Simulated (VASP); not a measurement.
Input of a VASP 6.6.1 run:

Contents of INCAR:

```
SYSTEM = HfO2
ALGO = Normal
EDIFF = 1E-6
ENCUT = 600
GGA = PE
GGA_COMPAT = .False.
ISIF = 2
ISMEAR = 0
LASPH = .True.
LCHARG = .True.
LELF = .True.
LREAL = .False.
LVHAR = .True.
LWAVE = .False.
NBANDS = 31
NELM = 120
PREC = Accurate
SIGMA = 0.01
```

File KPOINTS:

```
k-points
0
Gamma
  6 6 4
  0 0 0
```

POSCAR

```
HfO2
1.0
    3.6391742886      0.0000000000      0.0000000000
    0.0000000000      3.6391742886      0.0000000000
    0.0000000000      0.0000000000      5.2898266073
Hf O
2 4
Direct
    0.5000000000      0.5000000000      0.5000000000
    0.0000000000      0.0000000000      0.0000000000
    0.0000000000      0.5000000000      0.6972080000
    0.5000000000      0.0000000000      0.8027920000
    0.5000000000      0.0000000000      0.3027920000
    0.0000000000      0.5000000000      0.1972080000
```

Potentials or basis: VASP PAW PBE potentials, release 64 (Hf_pv, O).

The run is started by

```sh
$ cat potpaw_PBE.64/Hf_pv/POTCAR potpaw_PBE.64/O/POTCAR > POTCAR
$ mpirun -np 1 vasp_std > vasp.out
```

**Question.** Predict the largest force.

**Answer.** 0.260 eV/Å.

**Question.** What does it give for the band gap on the k mesh?

**Answer.** 4.48 eV (least direct gap 4.55 eV).

**Question.** Predict the pressure.

**Answer.** -9.7 GPa.

Forces in eV/Å, atoms in the order of the input:
```
Hf   0.000  0.000  0.000
Hf   0.000  0.000  0.000
O    0.000  0.000 -0.260
O    0.000  0.000  0.260
O    0.000  0.000  0.260
O    0.000  0.000 -0.260
```

Caveat: the cell stands under tension; spin-orbit coupling is left out, which moves the levels of the heavy elements. A k mesh can miss the band edges.

Run time: the PBE single point behind this (6 atoms in its input) took 72 s of wall time on one MPI rank of Intel Xeon (Emerald Rapids). The host was shared, so the time is rough.
